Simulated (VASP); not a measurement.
Write the native input for VASP 6.6.1 that does the following.

```yaml
Task: single point
Functional: PBE
Potentials_or_basis: VASP PAW PBE potentials, release 64 (Mg, Re)
Cutoff: 600 eV
k_mesh: 10 × 10 × 10
Occupations: gaussian, width 0.1 eV
Spin: no spin polarisation
Dipole_correction: no
Further_INCAR_settings: ALGO = Normal; EDIFF = 1e-06; NBANDS = 17
```

The structure of MgRe lies in POSCAR:

```
MgRe
1.0
    0.0000000000      3.1158468399      3.1158468399
    3.1158468399      0.0000000000      3.1158468399
    3.1158468399      3.1158468399      0.0000000000
Mg Re
2 2
Direct
    0.2500000000      0.2500000000      0.2500000000
    0.0000000000      0.0000000000      0.0000000000
    0.5000000000      0.5000000000      0.5000000000
    0.7500000000      0.7500000000      0.7500000000
```

The input as run:

INCAR

```
SYSTEM = MgRe
PREC = Accurate
ENCUT = 600
EDIFF = 1E-6
ISMEAR = 0
SIGMA = 0.1
LREAL = .False.
LASPH = .True.
NELM = 120
ALGO = Normal
ISIF = 2
LWAVE = .False.
LCHARG = .False.
GGA = PE
NBANDS = 17
GGA_COMPAT = .False.
```

KPOINTS

```
regular mesh
0
Gamma
  10 10 10
  0 0 0
```

Potentials or basis: VASP PAW PBE potentials, release 64 (Mg, Re).

Run with:

```console
$ cat potpaw_PBE.64/Mg/POTCAR potpaw_PBE.64/Re/POTCAR > POTCAR
$ mpirun -np 1 vasp_std > vasp.out
```

It gave:

| Quantity | Value |
| --- | --- |
| Pressure | 5.2 GPa |
| Band gap on the k mesh | zero (bands 9 and 10 overlap by 0.81 eV) |

Caveat: the cell stands under pressure; spin-orbit coupling is left out, which moves the levels of the heavy elements.

It used 62 s of CPU time on 1 thread of Intel Xeon 8481C, on a shared host.
